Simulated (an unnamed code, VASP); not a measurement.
O in VASP and in the unnamed code

Contents of INCAR:

```
ALGO     = Normal         # electronic algorithm
EDIFF    = 1E-6           # SCF threshold, eV
ENCUT    = 520            # plane-wave cutoff, eV
GGA      = PE             # functional
GGA_COMPAT= F            
ISIF     = 2              # what is computed and relaxed
ISMEAR   = -1             # smearing method
ISPIN    = 2              # spin polarisation
LASPH    = T              # aspherical terms in the spheres
LCHARG   = F              # write CHGCAR
LORBIT   = 11             # projections on sites
LREAL    = F              # projectors in reciprocal space
LWAVE    = F              # write WAVECAR
MAGMOM   = 1              # initial moments
NBANDS   = 13             # bands
NELM     = 200            # most SCF steps
PREC     = Accurate       # precision mode
SIGMA    = 0.1            # smearing width, eV
```

KPOINTS

```
k-points
0
Gamma
  1 1 1
```

POSCAR

```
O
1.0
    8.5000000000      0.0000000000      0.0000000000
    0.0000000000      8.5000000000      0.0000000000
    0.0000000000      0.0000000000      8.5000000000
O
1
Direct
    0.0000000000      0.0000000000      0.0000000000
```

Input for the unnamed code:

```yaml
crystal:
  lattice:
    - [8.5, 0, 0]
    - [0, 8.5, 0]
    - [0, 0, 8.5]
  atoms:
    - { symbol: O, position: [0, 0, 0], spin: 1.0 }
kpoints:
  mp_grid: { grid: [1, 1, 1], shift: [0, 0, 0] }
hamiltonian:
  xc: pbe
  pseudopotentials: { kind: nc }
scf:
  occupations: { method: fermi_dirac }
  algorithm: direct_min
magnetization:
  spin_polarized: true
```

Alike in both runs: task single point; functional PBE; k mesh 1 × 1 × 1; collinear spin.

|  | VASP | unnamed code |
| --- | --- | --- |
| version | VASP 6.6.1 | unnamed-code development build |
| potentials or method | VASP PAW PBE potentials, release 64 (O) | scalar-relativistic |
| plane-wave cutoff (eV) | 520 | 1240 |
| occupations | fermi-dirac, width 0.1 eV | fermi-dirac |

|  | VASP | unnamed code | unnamed code less VASP |
| --- | --- | --- | --- |
| net moment per atom (μB) | 2.00 | 2.00 | 0.000 |
| size of the moment on the site where the two differ most (μB) | 1.55 | 2.00 | +0.452 |

Site moments also hang on the region over which each program counts them. The unnamed code's warnings: reached outside group.
